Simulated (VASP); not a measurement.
Set up this calculation in VASP 6.6.1, as the native input.

```yaml
Task: single point
Functional: PBE
Potentials_or_basis: VASP PAW PBE potentials, release 64 (Zn, O)
Cutoff: 520 eV
k_mesh: 3 × 3 × 4
Occupations: fermi-dirac, width 0.02 eV
Spin: no spin polarisation
Dipole_correction: no
Further_INCAR_settings: LREAL = Auto; ALGO = Normal; EDIFF = 1e-07; NBANDS = 86
```

The structure of ZnO (zincite) lies in POSCAR:

```
ZnO
1.0
    6.4988490000      0.0000000000      0.0000000000
   -3.2494250000      5.6281690000      0.0000000000
    0.0000000000      0.0000000000      5.2335790000
Zn O
8 8
Direct
    0.1673055264      0.3342426285      0.5007632444
    0.3307073197      0.1638692797     -0.0016090327
    0.1674689560      0.8314146217      0.5018898157
    0.3327708881      0.6665535452      0.0027856654
    0.6673548522      0.3342358767      0.4962787416
    0.8349793629      0.1679715019     -0.0011718558
    0.6644938638      0.8351170692      0.5008238148
    0.8343532114      0.6664140682     -0.0017177538
    0.3323499397      0.1637191421      0.3711798370
    0.1676059268      0.3264791800      0.8872765654
    0.3326059891      0.6718961353      0.3816176272
    0.1688098556      0.8329968414      0.8801122521
    0.8363698772      0.1650490595      0.3822059436
    0.6666007305      0.3331323207      0.8777522991
    0.8307587529      0.6628482549      0.3737178707
    0.6672173117      0.8404147068      0.8803772715
```

One way to write it, as run:

INCAR

```
SYSTEM = ZnO
PREC = Accurate
ENCUT = 520
EDIFF = 1E-7
ISMEAR = -1
SIGMA = 0.02
LREAL = Auto
LASPH = .TRUE.
NELM = 100
ALGO = Normal
ISIF = 2
LWAVE = .FALSE.
LCHARG = .TRUE.
GGA = PE
LELF = .TRUE.
LVHAR = .TRUE.
NBANDS = 86
```

KPOINTS

```
Automatic mesh
0
G
  3 3 4
  0 0 0
```

Potentials or basis: VASP PAW PBE potentials, release 64 (Zn, O).

Launch:

```sh
$ cat potpaw_PBE.64/Zn/POTCAR potpaw_PBE.64/O/POTCAR > POTCAR
$ mpirun -np 1 vasp_std > vasp.out
```

It gave:

| Quantity | Value |
| --- | --- |
| Pressure | 5.3 GPa |
| Largest force | 0.882 eV/Å |
| Band gap on the k mesh | 0.76 eV |

Run time: 4.6 min on 1 thread of Intel(R) Xeon(R) 6975P-C (Granite Rapids), with other jobs on the host, peak memory 0.4 GiB.
